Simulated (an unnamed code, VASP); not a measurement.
**One calculation of LuN, two programs**

```
Lu N
1.0
     3.32464    0.00000    0.00000
     0.00000    4.70175    0.00000
     0.00000    0.00000   25.63622
Lu N
8 8
Direct
  0.00000 0.00000 0.27305
  0.50000 0.50000 0.33789
  0.00000 0.00000 0.40274
  0.50000 0.50000 0.46758
  0.00000 0.00000 0.53242
  0.50000 0.50000 0.59726
  0.00000 0.00000 0.66211
  0.50000 0.50000 0.72695
  0.00000 0.50000 0.27305
  0.50000 0.00000 0.33789
  0.00000 0.50000 0.40274
  0.50000 0.00000 0.46758
  0.00000 0.50000 0.53242
  0.50000 0.00000 0.59726
  0.00000 0.50000 0.66211
  0.50000 0.00000 0.72695
```

Alike in both runs: task single point; functional PBEsol; k mesh 8 × 6 × 1; occupations gaussian, width 0.03 eV; no spin polarisation.

```csv
,VASP,unnamed code
version,VASP 6.6.1,unnamed code
potentials or method,"VASP PAW PBE potentials, release 64 (Lu, N), cutoff 520 eV","scalar-relativistic, plane waves, PAW"
valence electrons in the cell,240,240
```

```csv
,VASP,unnamed code,unnamed code less VASP
gap on the k mesh at the Fermi level (eV),none,none,-
rms of the force components (eV/Å),0.533,0.542,+0.0089
```

VASP's potentials were made for PBE, not for PBEsol, and the unnamed code warns of the same on its side. A gap of «none» marks a metal or a gap that the smearing closes. The functional is the same, so the differences come from potentials, cutoffs and numerics. The unnamed code's warnings: vacuum density over bound.

Spin-orbit coupling is off throughout.

Run times:

|  | VASP | unnamed code |
| --- | --- | --- |
| wall time | not given | 56 s |
| run on | 1 core | 4 threads |
| processor | AMD EPYC 9R14 (Zen 4) | Arm Neoverse V2 |
| launch command | `mpirun -np 1 vasp_std > vasp.out` | `dft run input.yaml --threads 4 --pin off --max-ram 10240MiB --backend cpu --events-out ev --progress --plain --runs-dir out` |

Each time is that of a single run on a shared host, so it is rough. A time includes anything else that the run computed. The unnamed code was a development build.
